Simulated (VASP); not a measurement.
# KNa (Fm-3m) in VASP: single point with r2SCAN

Aim: the single point of KNa with r2SCAN.

All numbers are computed with VASP 6.6.1; they aren't measurements. Logs are shortened: lines on timing, memory, paths and dates and some standing lists are left out, and cuts for length are marked.

## (1) The cell of the first run

The structure is cubic, space group Fm-3m (No. 225). The conventional cell has a = 6.330 Å, b = 6.330 Å, c = 6.330 Å, α = 90.00°, β = 90.00°, γ = 90.00°. Na (site symmetry m-3m) has 6 K at 3.16 Å within 4.2 Å. K (site symmetry m-3m) has 6 Na at 3.16 Å within 4.2 Å.

## (2) Single point, r2SCAN

POSCAR

```
KNa
1.0
    0.0000000000      3.1647770000      3.1647770000
    3.1647770000      0.0000000000      3.1647770000
    3.1647770000      3.1647770000      0.0000000000
Na K
1 1
Direct
    0.0000000000      0.0000000000      0.0000000000
    0.5000000000      0.5000000000      0.5000000000
```

INCAR.step1

```
SYSTEM = KNa
  PREC = Accurate
  ENCUT = 550
  ISMEAR = 1
  SIGMA = 0.1628
  LREAL = .False.
  LASPH = .True.
  NELM = 120
  NBANDS = 15
  GGA = PE
  ALGO = Normal
  EDIFF = 1E-5
  LWAVE = .True.
  LCHARG = .False.
  GGA_COMPAT = .False.
```

INCAR.step2

```
SYSTEM = KNa
  PREC = Accurate
  ENCUT = 550
  EDIFF = 1E-6
  ISMEAR = 1
  SIGMA = 0.1628
  LREAL = .False.
  LASPH = .True.
  NELM = 120
  ALGO = Normal
  ISIF = 2
  LWAVE = .False.
  LCHARG = .False.
  METAGGA = R2SCAN
  LMIXTAU = .True.
  NBANDS = 15
  ISTART = 1
  GGA_COMPAT = .False.
```

KPOINTS

```
regular mesh
0
Gamma
  9 9 9
  0 0 0
```

Potentials or basis: VASP PAW PBE potentials, release 64 (Na_pv, K_sv).

Launch:

```
$ cat potpaw_PBE.64/Na_pv/POTCAR potpaw_PBE.64/K_sv/POTCAR > POTCAR
$ cp INCAR.step1 INCAR
$ mpirun -np 1 vasp_std > vasp.out
$ cp INCAR.step2 INCAR
$ mpirun -np 1 vasp_std > vasp.out
```

OUTCAR:

```text
SYSTEM = KNa
   PREC = Accurate
   ENCUT = 550
   EDIFF = 1E-6
   ISMEAR = 1
   LREAL = .False.
   LASPH = .True.
   NELM = 120
   ISIF = 2
   METAGGA = R2SCAN
   ISTART = 1

 ion  position               nearest neighbor table
   1  0.000  0.000  0.000-   2 3.16   2 3.16   2 3.16   2 3.16   2 3.16   2 3.16
   2  0.500  0.500  0.500-   1 3.16   1 3.16   1 3.16   1 3.16   1 3.16   1 3.16

  LATTYP: Found a face centered cubic cell.
 ALAT       =     6.3295540000

  Lattice vectors:

 A1 = (   0.0000000000,   3.1647770000,   3.1647770000)
 A2 = (   3.1647770000,   0.0000000000,   3.1647770000)
 A3 = (   3.1647770000,   3.1647770000,   0.0000000000)

Analysis of symmetry for initial positions (statically):
=====================================================================
 Subroutine PRICEL returns:
 Original cell was already a primitive cell.

 Routine SETGRP: Setting up the symmetry group for a
 face centered cubic supercell.

 Subroutine GETGRP returns: Found 48 space group operations
 (whereof 48 operations were pure point group operations)
 out of a pool of 48 trial point group operations.

The static configuration has the point symmetry O_h .

Analysis of symmetry for dynamics (positions and initial velocities):
=====================================================================
 Subroutine PRICEL returns:
 Original cell was already a primitive cell.

 Routine SETGRP: Setting up the symmetry group for a
 face centered cubic supercell.

 Subroutine GETGRP returns: Found 48 space group operations
 (whereof 48 operations were pure point group operations)
 out of a pool of 48 trial point group operations.

The dynamic configuration has the point symmetry O_h .

 Subroutine INISYM returns: Found 48 space group operations
 (whereof 48 operations are pure point group operations),
 and found     1 'primitive' translations

----------------------------------------------------------------------------------------

                                     Primitive cell

  volume of cell :      63.3956

  direct lattice vectors                    reciprocal lattice vectors
     0.000000000  3.164777000  3.164777000    -0.157989015  0.157989015  0.157989015
     3.164777000  0.000000000  3.164777000     0.157989015 -0.157989015  0.157989015
     3.164777000  3.164777000  0.000000000     0.157989015  0.157989015 -0.157989015

  length of vectors
     4.475670555  4.475670555  4.475670555     0.273645001  0.273645001  0.273645001

  position of ions in fractional coordinates (direct lattice)
     0.000000000  0.000000000  0.000000000
     0.500000000  0.500000000  0.500000000

  ion indices of the primitive-cell ions
   primitive index   ion index
                 1           1
                 2           2

----------------------------------------------------------------------------------------

 KPOINTS: regular mesh

Automatic generation of k-mesh.
 Grid dimensions read from file:
 generate k-points for:    9    9    9

 Generating k-lattice:

  Cartesian coordinates                     Fractional coordinates (reciprocal lattice)
    -0.017554335  0.017554335  0.017554335     0.111111111  0.000000000  0.000000000
     0.017554335 -0.017554335  0.017554335     0.000000000  0.111111111  0.000000000
     0.017554335  0.017554335 -0.017554335     0.000000000  0.000000000  0.111111111

  Length of vectors
     0.030405000  0.030405000  0.030405000

  Shift w.r.t. Gamma in fractional coordinates (k-lattice)
     0.000000000  0.000000000  0.000000000

 Subroutine IBZKPT returns following result:
 ===========================================

 Found     35 irreducible k-points:

 Following reciprocal coordinates:
            Coordinates               Weight
  0.000000  0.000000  0.000000      1.000000
  0.111111  0.000000  0.000000      8.000000
  0.222222  0.000000  0.000000      8.000000
  0.333333  0.000000  0.000000      8.000000
  0.444444  0.000000  0.000000      8.000000
  0.111111  0.111111  0.000000      6.000000
[... 16 lines left out ...]
 -0.333333  0.333333  0.000000     12.000000
  0.444444  0.444444  0.000000      6.000000
 [... further k-points ...]
   k-points           NKPTS =     35   k-points in BZ     NKDIM =     35   number of bands    NBANDS=     15
   number of dos      NEDOS =    301   number of ions     NIONS =      2
   total plane-waves  NPLWV =  46656
   dimension x,y,z NGX =    36 NGY =   36 NGZ =   36
   dimension x,y,z NGXF=    72 NGYF=   72 NGZF=   72
   ions per type =               1   1
   NGX,Y,Z   is equivalent  to a cutoff of  13.37, 13.37, 13.37 a.u.
   NGXF,Y,Z  is equivalent  to a cutoff of  26.74, 26.74, 26.74 a.u.
 SYSTEM =  KNa
   PREC   = accura    normal or accurate (medium, high low for compatibility)
   ISTART =      1    job   : 0-new  1-cont  2-samecut
   ICHARG =      0    charge: 1-file 2-atom 10-const
   ISPIN  =      1    spin polarized calculation?
   LNONCOLLINEAR =      F non collinear calculations
   LSORBIT =      F    spin-orbit coupling
   LASPH  =      T    aspherical Exc in radial PAW
   ENCUT  =  550.0 eV  40.42 Ry    6.36 a.u.   8.56  8.56  8.56*2*pi/ulx,y,z
   NELM   =    120;   NELMIN=  2; NELMDL=  0     # of ELM steps
   EDIFF  = 0.1E-05   stopping-criterion for ELM
   LREAL  =      F    real-space projection
   EDIFFG = 0.1E-04   stopping-criterion for IOM
   NSW    =      0    number of steps for IOM
   IBRION =     -1    ionic relax: 0-MD 1-quasi-New 2-CG
   NFREE  =      0    steps in history (QN), initial steepest desc. (CG)
   ISIF   =      2    stress and relaxation
   ISYM   =      2    0-nonsym 1-usesym 2-fastsym
   POTIM  = 0.5000    time-step for ionic-motion
   TEBEG  =    0.0;   TEEND  =   0.0 temperature during run
   PSTRESS=    0.0 pullay stress
   NELECT =      16.0000    total number of electrons
   NUPDOWN=      -1.0000    fix difference up-down
   EMIN   =  10.00;   EMAX   =-10.00  energy-range for DOS
   EFERMI =   0.00;   METHOD = LEGACY
   ISMEAR =     1;   SIGMA  =   0.16  broadening in eV -4-tet -1-fermi 0-gaus
   EFERMI_NEDOS =   21; number of points for ismear=-14 and -15
   IALGO  =     38    algorithm
   IMIX   =      4    mixing-type and parameters
     AMIX     =   0.40;   BMIX     =  1.00
     AMIX_MAG =   1.60;   BMIX_MAG =  1.00
  volume/ion in A,a.u.               =      31.70       213.91
  Fermi-wavevector in a.u.,A,eV,Ry     =   1.034574  1.955062 14.562916  1.070344
  Thomas-Fermi vector in A             =   2.168876
   LORBIT       =      0    0 simple, 1 ext, 2 COOP (PROOUT), +10 PAW based schemes
   METAGGA = R2SCAN    functional components
   LHFCALC =     F    Hartree Fock is set to
   AEXX    =    0.0000 exact exchange contribution
   IVDW    =     0    specifies the selected vdW correction
   LEPSILON=     F    determine dielectric tensor
   LRPA    =     F    only Hartree local field effects (RPA)
 non-spin polarized calculation
 Methfessel and Paxton  Order N= 1 SIGMA  =   0.16
  energy-cutoff  :      550.00
  volume of cell :       63.40
 maximum number of plane-waves:      1872
 NGX is ok and might be reduce to    36

 number of electron      16.0000006 magnetization

 Free energy of the ion-electron system (eV)
  ---------------------------------------------------
  ext. energy  EPLUGINS =         0.00000000
  ---------------------------------------------------
  free energy    TOTEN  =        -8.39452505 eV

  energy without entropy =       -8.39834577  energy(sigma->0) =       -8.39579862

 E-fermi :   1.9317     XC(G=0):  -7.9728

 val. band max:        1.8206244174   @ k =  -0.4444   0.2222   0.0000
 cond. band min:       1.9784511425   @ k =  -0.3333   0.4444   0.2222
 fundamental gap:      0.1578267252
 Fermi energy:         1.9317171415

 k-point     1 :       0.0000    0.0000    0.0000
  band No.  band energies     occupation
      1     -31.4915      2.00000
      2     -24.8960      2.00000
      3     -24.8960      2.00000
      4     -24.8960      2.00000
      5     -14.2031      2.00000
      6     -14.2031      2.00000
      7     -14.2031      2.00000
      8      -1.8058      2.00000
      9       5.5097      0.00000
     10       5.5097      0.00000
     11       5.5097      0.00000
     12       7.0081      0.00000
     13       7.0081      0.00000
     14       8.8767      0.00000
     15      10.0851      0.00000

 k-point     2 :       0.1111    0.0000    0.0000
  band No.  band energies     occupation
      1     -31.4905      2.00000
      2     -24.8964      2.00000
      3     -24.8961      2.00000
      4     -24.8961      2.00000
      5     -14.2209      2.00000
      6     -14.2058      2.00000
      7     -14.2058      2.00000
      8      -1.6282      2.00000
      9       4.9927     -0.00000
     10       5.5854      0.00000
     11       5.5855      0.00000
     12       6.8587      0.00000
     13       6.8587      0.00000
     14       9.3734      0.00000
     15       9.9809      0.00000

 k-point     3 :       0.2222    0.0000    0.0000
  band No.  band energies     occupation
      1     -31.4880      2.00000
      2     -24.8972      2.00000
      3     -24.8963      2.00000
      4     -24.8963      2.00000
      5     -14.2651      2.00000
      6     -14.2127      2.00000
      7     -14.2127      2.00000
      8      -1.1154      2.00000
      9       3.9921     -0.00000
     10       5.6380      0.00000
     11       5.6380      0.00000
     12       6.8252      0.00000
     13       6.8252      0.00000
     14       9.0913      0.00000
     15      10.8034      0.00000
[... 343 lines left out ...]
 k-point    23 :      -0.3333    0.3333    0.0000
  band No.  band energies     occupation
      1     -31.4803      2.00000
      2     -24.9006      2.00000
      3     -24.8986      2.00000
      4     -24.8975      2.00000
      5     -14.3011      2.00000
      6     -14.2953      2.00000
      7     -14.2388      2.00000
      8       1.6592      2.03938
      9       2.4757     -0.00002
     10       2.9788     -0.00000
     11       5.7010      0.00000
     12       6.3031      0.00000
     13       7.9728      0.00000
     14       9.0644      0.00000
     15       9.5387      0.00000

 k-point    24 :       0.4444    0.4444    0.0000
  band No.  band energies     occupation
      1     -31.4795      2.00000
      2     -24.9020      2.00000
      3     -24.8986      2.00000
      4     -24.8986      2.00000
      5     -14.3305      2.00000
      6     -14.2508      2.00000
      7     -14.2508      2.00000
      8       1.3980      2.00004
      9       2.7266     -0.00000
     10       3.1388     -0.00000
     11       6.1665      0.00000
     12       6.1665      0.00000
     13       7.9271      0.00000
     14       8.1368      0.00000
     15       9.1710      0.00000

 [... further k-points ...]

------------------------ aborting loop because EDIFF is reached ----------------------------------------

  FORCE on cell =-STRESS in cart. coord.  units (eV):
  Direction    XX          YY          ZZ          XY          YZ          ZX
  --------------------------------------------------------------------------------------
  -------------------------------------------------------------------------------------
  Total        3.2276357      3.2276357      3.2276357      0.0000000     -0.0000000     -0.0000000
  in kB       81.5709952     81.5709952     81.5709952      0.0000000     -0.0000000     -0.0000000
  external PRESSURE =      81.5709952 kB  Pullay stress =       0.0000000 kB

 VOLUME and BASIS-vectors are now :
 -----------------------------------------------------------------------------
  energy-cutoff  :      550.00
  volume of cell :       63.40
      direct lattice vectors                 reciprocal lattice vectors
     0.000000000  3.164777000  3.164777000    -0.157989015  0.157989015  0.157989015
     3.164777000  0.000000000  3.164777000     0.157989015 -0.157989015  0.157989015
     3.164777000  3.164777000  0.000000000     0.157989015  0.157989015 -0.157989015

 POSITION                                       TOTAL-FORCE (eV/Angst)
 -----------------------------------------------------------------------------------
      0.00000      0.00000      0.00000         0.000000     -0.000000     -0.000000
      3.16478      3.16478      3.16478        -0.000000      0.000000      0.000000
 -----------------------------------------------------------------------------------
    total drift:                                0.000000      0.000000      0.000000

  FREE ENERGIE OF THE ION-ELECTRON SYSTEM (eV)
  ---------------------------------------------------
  free  energy   TOTEN  =        -8.3945250450 eV

  energy  without entropy=       -8.3983457724  energy(sigma->0) =       -8.39579862
```

Run time: 3.2 min. Hardware: 1 thread of Intel Xeon (Emerald Rapids), shared host; peak memory 0.22 GiB.

Results:

```
Free energy            : -8.3945 eV
Pressure               : 8.2 GPa
Band gap on the k mesh : zero (bands 8 and 9 overlap by 0.72 eV)
```

Levels at points of the mesh, in eV from the Fermi level:
```csv
k point,band 6,band 7,band 8,band 9,band 10,band 11
"(0.00, 0.00, 0.00)",-16.13,-16.13,-3.74,3.58,3.58,3.58
```

Caveat: the cell stands under pressure; the PAW data sets were made with another functional, which shifts forces and pressure a little.

The gap in the log of VASP goes by the Fermi energy; the results here count the filled bands.